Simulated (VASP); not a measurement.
Input of a VASP 6.6.1 run:

The input INCAR:

```
  ALGO = Normal
  EDIFF = 1E-6
  ENCUT = 520
  GGA = PE
  ISIF = 2
  ISMEAR = 0
  LASPH = True
  LCHARG = False
  LREAL = False
  LWAVE = False
  NBANDS = 26
  NELM = 100
  PREC = Accurate
  SIGMA = 0.1
```

Contents of KPOINTS:

```
k-points
0
Gamma
  10 10 8
```

File POSCAR:

```
CoSi2
1.0
    2.6946645794      2.6946645794      0.0000000000
   -2.6946645794      2.6946645794      0.0000000000
    0.0000000000      0.0000000000      5.2794799490
Co Si
2 4
Direct
    0.0000000000      0.0000000000      0.0000000000
    0.5000000000      0.5000000000      0.5000000000
    0.0000000000      0.5000000000      0.7500000000
    0.5000000000      0.0000000000      0.7500000000
    0.5000000000      0.0000000000      0.2500000000
    0.0000000000      0.5000000000      0.2500000000
```

Potentials or basis: VASP PAW PBE potentials, release 64 (Co, Si).

Command:

```bash
$ cat potpaw_PBE.64/Co/POTCAR potpaw_PBE.64/Si/POTCAR > POTCAR
$ mpirun -np 1 vasp_std > vasp.out
```

(1) Predict the band gap on the k mesh.

(2) Predict the pressure.

Answers

(1) zero (bands 17 and 18 overlap by 2.93 eV).

(2) 0.7 GPa.

Caveat: the cell differs from its parent crystal (uniaxial strain along c: -1.5 %, then relaxed in part).

Timing: the PBE single point behind this (6 atoms in its input) took 81 s of wall time on one MPI rank of AMD EPYC 9R45 (Zen 5). The host was shared, so the time is rough.
